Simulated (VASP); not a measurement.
A run of VASP 6.6.1 is set up as follows.

INCAR

```
SYSTEM = RaB
  ALGO = Normal
  EDIFF = 1E-6
  ENCUT = 500
  GGA = PS
  GGA_COMPAT = .FALSE.
  ISIF = 2
  ISMEAR = 0
  LASPH = .TRUE.
  LCHARG = .TRUE.
  LELF = .TRUE.
  LREAL = .FALSE.
  LVHAR = .TRUE.
  LWAVE = .FALSE.
  NBANDS = 14
  NELM = 120
  PREC = Accurate
  SIGMA = 0.05
```

Contents of KPOINTS:

```
k-points
0
G
  6 6 4
  0 0 0
```

File POSCAR:

```
RaB
1.0
    4.5019481742      0.0000000000      0.0000000000
   -2.2509740871      3.8988014854      0.0000000000
    0.0000000000      0.0000000000      4.0489150595
Ra B
1 1
Direct
    0.0000000000      0.0000000000      0.0000000000
    0.6666666667      0.3333333333      0.5000000000
```

Potentials or basis: VASP PAW PBE potentials, release 64 (Ra_sv, B).

Run with:

```sh
$ cat potpaw_PBE.64/Ra_sv/POTCAR potpaw_PBE.64/B/POTCAR > POTCAR
$ mpirun -np 1 vasp_std > vasp.out
```

(1) What does it give for the pressure?

(2) Estimate the band gap on the k mesh.

Answers

(1) -3.8 GPa.

(2) zero (an odd number of electrons rules out a gap without spin polarisation).

Caveat: the k points lie up to 0.39 Å⁻¹ apart, too coarse for converged energies and pressures of a metal; the PAW data sets were made with another functional, which shifts forces and pressure a little; spin-orbit coupling is left out, which moves the levels of the heavy elements; an odd number of electrons without spin polarisation forces a metal; a magnetic or distorted state may lie lower.

Timing: the PBEsol single point behind this (2 atoms in its input) needed 21 s (wall time) on one MPI rank of AMD EPYC 7R13 (Zen 3). The host was shared with other jobs.
